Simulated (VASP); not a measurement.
The system is Au.

```
Au
1.0
     0.00000    2.03912    2.03912
     2.03912    0.00000    2.03912
     2.03912    2.03912    0.00000
Au
1
Direct
  0.00000 0.00000 0.00000
```

| Item | Value |
| --- | --- |
| Program | VASP 6.6.1 |
| Task | relaxation of cell and atoms |
| Functional | RPBE |
| Potentials or basis | VASP PAW PBE potentials, release 64 (Au) |
| Cutoff | 500 eV |
| k mesh | 13 × 13 × 13 |
| Occupations | fermi-dirac, width 0.1 eV |
| Spin | no spin polarisation |

At the start: pressure 13.2 GPa; volume 16.96 Å³/atom.

Problem. How do energy, volume and symmetry change on relaxing?

Solution. Over 4 steps the energy falls by 56.2 meV/atom and the volume is 18.48 Å³/atom (+9.0 %); space group Fm-3m (No. 225, to 0.1 Å) before and after.

The path:
| step | energy change (eV) | largest force (eV/Å) | pressure (GPa) | volume (Å³) |
| --- | --- | --- | --- | --- |
| 1 | 0.0000 | 0.0000 | 13.19 | 16.96 |
| 2 | 0.0145 | 0.0000 | -9.28 | 20.62 |
| 3 | -0.0562 | 0.0000 | -0.23 | 18.51 |
| 4 | -0.0562 | 0.0000 | -0.04 | 18.48 |

Final structure:
```
Au
1.0
     0.00000    2.09840    2.09840
     2.09840    0.00000    2.09840
     2.09840    2.09840    0.00000
Au
1
Direct
  0.00000 0.00000 0.00000
```

Caveat: the PAW data sets were made with another functional, which shifts forces and pressure a little.

Run time: the RPBE cell relaxation behind this took 56 s of wall time on one MPI rank of Intel Xeon (Emerald Rapids). Command: `mpirun -np 1 vasp_std > vasp.out`. The host was shared with other jobs.
